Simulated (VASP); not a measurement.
A run of VASP 6.6.1:

File INCAR:

```
SYSTEM = PtS2
  PREC = Accurate
  ENCUT = 400
  EDIFF = 1E-6
  ISMEAR = 0
  SIGMA = 0.04
  LREAL = .FALSE.
  LASPH = .TRUE.
  NELM = 120
  ALGO = Normal
  ISIF = 2
  LWAVE = .FALSE.
  LCHARG = .TRUE.
  LDIPOL = .TRUE.
  IDIPOL = 3
  DIPOL = 0.5 0.5 0.401
  GGA = PE
  IVDW = 12
  LELF = .TRUE.
  LVHAR = .TRUE.
  LVACPOTAV = .TRUE.
  NBANDS = 18
  GGA_COMPAT = .FALSE.
  NELMDL = -8
```

Contents of KPOINTS:

```
regular mesh
0
G
  12 12 1
  0 0 0
```

Contents of POSCAR:

```
PtS2
1.0
    3.5561755675      0.0000000000      0.0000000000
   -1.7780877838      3.0797383818      0.0000000000
    0.0000000000      0.0000000000     22.0600000000
S Pt
2 1
Direct
    0.3333333333      0.6666666667      0.3445592573
    0.6666666667      0.3333333333      0.4564241671
    0.0000000000      0.0000000000      0.4006666058
```

Potentials or basis: VASP PAW PBE potentials, release 64 (S, Pt).

Launch:

```sh
$ cat potpaw_PBE.64/S/POTCAR potpaw_PBE.64/Pt/POTCAR > POTCAR
$ mpirun -np 1 vasp_std > vasp.out
```

Hardware: 1 thread of Intel(R) Xeon(R) 6975P-C (Granite Rapids), on a shared host.

Q: How long does it take, and how much memory?

A: Run time: 51 s on 1 thread of Intel(R) Xeon(R) 6975P-C (Granite Rapids) (shared host), peak memory 0.28 GiB. Counts: scf iterations 21, k points 19.
